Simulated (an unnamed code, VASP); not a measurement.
**ZnCd5O6: VASP beside the unnamed code**

The input INCAR:

```
SYSTEM = ZnCd5O6
ALGO = Fast
EDIFF = 1E-6
ENCUT = 520
GGA = PE
ISIF = 2
ISMEAR = 0
LASPH = .True.
LCHARG = .False.
LREAL = .False.
LWAVE = .False.
NBANDS = 66
NELM = 60
PREC = Accurate
SIGMA = 0.2
```

The input KPOINTS:

```
k-points
0
Gamma
  6 6 2
  0 0 0
```

The input POSCAR:

```
ZnCd5O6
1.0
    3.3431669000      0.0000000000      0.0000000000
    0.0000000000      3.3431669000      0.0000000000
    0.0000000000      0.0000000000     14.0239634000
Zn Cd O
1 5 6
Direct
    0.5000000000      0.5000000000      0.5000000000
    0.0000000000      0.0000000000      0.0000000000
    0.5000000000      0.5000000000      0.1723040000
    0.0000000000      0.0000000000      0.3410190000
    0.0000000000      0.0000000000      0.6589810000
    0.5000000000      0.5000000000      0.8276960000
    0.0000000000      0.0000000000      0.1710270000
    0.5000000000      0.5000000000      0.3479440000
    0.0000000000      0.0000000000      0.5000000000
    0.5000000000      0.5000000000      0.6520560000
    0.0000000000      0.0000000000      0.8289730000
    0.5000000000      0.5000000000      0.0000000000
```

Input for the unnamed code:

```yaml
crystal:
  lattice:
    - [3.3431669, 0.0, 0.0]
    - [0.0, 3.3431669, 0.0]
    - [0.0, 0.0, 14.0239634]
  atoms:
    - { symbol: Zn, position: [0.5, 0.5, 0.5] }
    - { symbol: Cd, position: [0.0, 0.0, 0.0] }
    - { symbol: Cd, position: [0.5, 0.5, 0.172304] }
    - { symbol: Cd, position: [0.0, 0.0, 0.341019] }
    - { symbol: Cd, position: [0.0, 0.0, 0.658981] }
    - { symbol: Cd, position: [0.5, 0.5, 0.827696] }
    - { symbol: O, position: [0.0, 0.0, 0.171027] }
    - { symbol: O, position: [0.5, 0.5, 0.347944] }
    - { symbol: O, position: [0.0, 0.0, 0.5] }
    - { symbol: O, position: [0.5, 0.5, 0.652056] }
    - { symbol: O, position: [0.0, 0.0, 0.828973] }
    - { symbol: O, position: [0.5, 0.5, 0.0] }
basis:
  ecutwfc: 420
kpoints:
  mp_grid: { grid: [6, 6, 2] }
hamiltonian:
  xc: pbe
scf:
  occupations: { method: gaussian, width: 0.2 }
  lower_state_search: "off"
output:
  forces: true
  stress: true
  eigenvalues: true
```

Alike in both runs: task single point; functional PBE; k mesh 6 × 6 × 2; occupations gaussian, width 0.2 eV; no spin polarisation.

```csv
,VASP,unnamed code
version,VASP 6.6.1,unnamed code
potentials or method,"VASP PAW PBE potentials, release 64 (Zn, Cd, O)","scalar-relativistic, plane waves, PAW"
plane-wave cutoff (eV),520,420
valence electrons in the cell,108,148
```

```csv
,VASP,unnamed code,unnamed code less VASP
gap on the k mesh at the Fermi level (eV),none,none,-
pressure (GPa),1.2,0.0,-1.24
rms of the force components (eV/Å),0.013,0.003,-0.0103
```

Atom by atom the forces differ by 0.012 eV/Å (rms over components). A gap of «none» marks a metal or a gap that the smearing closes. The functional is the same, so the differences come from potentials, cutoffs and numerics. VASP's potentials hold 108 valence electrons a cell and the unnamed code's 148, so a difference there can come from the potentials and not from the codes.

Run times:

|  | VASP | unnamed code |
| --- | --- | --- |
| wall time | not given | 2.4 s |
| run on | 1 core | 4 threads |
| processor | virtual AMD Turin | Intel Xeon 6975P-C (Granite Rapids) |
| launch command | `mpirun -np 1 vasp_std > vasp.out` | `dft run input.yaml --threads 4 --pin off --max-ram 8192MiB --backend cpu --events-out ev --progress --plain --runs-dir out` |

Each time is that of a single run on a host shared with other jobs, which can slow it. A time includes anything else that the run computed. The unnamed code was a development build.
